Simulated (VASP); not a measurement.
Ga2GeO2, 10 atoms in the cell. Symmetry: P4_2/mmc, No. 131, tetragonal system. Conventional cell: a = 5.597 Å, b = 5.597 Å, c = 4.590 Å, α = 90.00°, β = 90.00°, γ = 90.00°. Within 2.6 Å of Ga (site symmetry m2m) lie 4 O at 1.98 to 2.30 Å and 1 Ga at 2.60 Å. Within 3.0 Å of Ge (site symmetry -4m2) lie 2 Ge at 2.30 Å. Within 2.6 Å of O (site symmetry m2m) lie 4 Ga at 1.98 to 2.30 Å and 1 O at 2.59 Å. The cell was generated, and may not be a known phase.

```yaml
Program: VASP 6.6.1
Task: relaxation of cell and atoms
Functional: PBE
Potentials_or_basis: VASP PAW PBE potentials, release 64 (Ga_d, Ge_d, O)
Cutoff: 600 eV
k_mesh: 4 × 4 × 4
Occupations: gaussian, width 0.1 eV
Spin: no spin polarisation
Dipole_correction: no
Further_INCAR_settings: ALGO = Normal; EDIFF = 1e-06; IBRION = 2; EDIFFG = -0.04; NSW = 90; ISIF = 3
```

Potentials or basis: VASP PAW PBE potentials, release 64 (Ga_d, Ge_d, O).

The run is started by

```bash
$ cat potpaw_PBE.64/Ga_d/POTCAR potpaw_PBE.64/Ge_d/POTCAR potpaw_PBE.64/O/POTCAR > POTCAR
$ mpirun -np 1 vasp_std > vasp.out
```

Hardware: 1 thread of Intel Xeon 8259CL, on a shared host.

Q: How long does it take, and how much memory?

A: It took 34 min on 1 thread of Intel Xeon 8259CL, with other jobs on the host, peak memory 0.37 GiB. Counts: scf iterations 58, k points 18, ion steps 6.
